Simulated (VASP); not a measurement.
Co:

```
Co
1.0
    -1.40414    1.40414    1.40414
     1.40414   -1.40414    1.40414
     1.40414    1.40414   -1.40414
Co
1
Direct
  0.00000 0.00000 0.00000
```

```yaml
Program: VASP 6.6.1
Task: relaxation of cell and atoms
Functional: PBE
Potentials_or_basis: VASP PAW PBE potentials, release 64 (Co)
Cutoff: 600 eV
k_mesh: 16 × 16 × 16
Occupations: fermi-dirac, width 0.1 eV
Spin: no spin polarisation
```

At the start: pressure -10.2 GPa; volume 11.07 Å³/atom.

Q: Where does the relaxation end?

A: Over 3 steps the energy falls by 17.9 meV/atom and the volume is 10.54 Å³/atom (-4.8 %); space group Im-3m (No. 229, to 0.05 Å).

The path:
| step | energy change (eV) | largest force (eV/Å) | pressure (GPa) | volume (Å³) |
| --- | --- | --- | --- | --- |
| 1 | 0.0000 | 0.0000 | -10.24 | 11.07 |
| 2 | 0.0064 | 0.0000 | 14.66 | 9.98 |
| 3 | -0.0179 | 0.0000 | -0.10 | 10.54 |

Final structure:
```
CELL_PARAMETERS angstrom
-1.38142 1.38142 1.38142
1.38142 -1.38142 1.38142
1.38142 1.38142 -1.38142
ATOMIC_POSITIONS crystal
Co 0.00000 0.00000 0.00000
```

Caveat: the run has no spin polarisation.

Timing: the PBE cell relaxation behind this took 32 s of wall time on one MPI rank of Intel Xeon 6975P-C. Launch command: `mpirun -np 1 vasp_std > vasp.out`. The host was shared with other jobs, which can slow a run.
